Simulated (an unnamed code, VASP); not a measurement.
## One calculation of ZrC, two programs

```xyz
10
Lattice="3.3337 0.0000 0.0000 -1.6669 2.8871 0.0000 0.0000 0.0000 13.5662" Properties=species:S:1:pos:R:3 pbc="T T T"
Zr    0.0000    0.0000   -0.0032
Zr    0.0000    1.9247    2.7165
Zr    0.0000    0.0000    5.4379
Zr    1.6669    0.9624    8.1397
Zr    0.0000    1.9247   10.8415
C     1.6669    0.9624    1.3566
C     1.6669    0.9624    4.1034
C     0.0000    1.9247    6.7888
C     0.0000    0.0000    9.4906
C     1.6669    0.9624   12.1760
```

Alike in both runs: functional PBE; k mesh 12 × 12 × 4; occupations gaussian, width 0.1 eV; no spin polarisation.

The unnamed code relaxed the structure, and its values are those at the end. VASP's run is a single point on that final structure, the one shown.

|  | VASP | unnamed code |
| --- | --- | --- |
| version | VASP 6.6.1 | unnamed code |
| potentials or method | VASP PAW PBE potentials, release 64 (Zr_sv, C) | scalar-relativistic, plane waves, PAW |
| plane-wave cutoff (eV) | 520 | 420 |
| valence electrons in the cell | 80 | 80 |

|  | VASP | unnamed code | unnamed code less VASP |
| --- | --- | --- | --- |
| gap on the k mesh at the Fermi level (eV) | none | none | - |
| pressure (GPa) | 0.2 | 0.0 | -0.24 |

A gap of «none» marks a metal or a gap that the smearing closes. The functional is the same, so the differences come from potentials, cutoffs and numerics.

Cost of the runs:

|  | unnamed code | VASP |
| --- | --- | --- |
| wall time | 211 s | not given |
| run on | 1 thread | 1 core |
| processor | Arm Neoverse V1 | Intel Xeon Platinum 8488C (Sapphire Rapids) |
| launch command | `dft run input.yaml --threads 1 --pin off --max-ram 2560MiB --backend cpu --events-out ev --progress --plain --runs-dir out` | `mpirun -np 1 vasp_std > vasp.out` |

Each time is that of a single run on a shared host, so it is rough. The unnamed code's time covers its whole relaxation, of 6 steps. The unnamed code was a development build. These times show the scale of the cost.
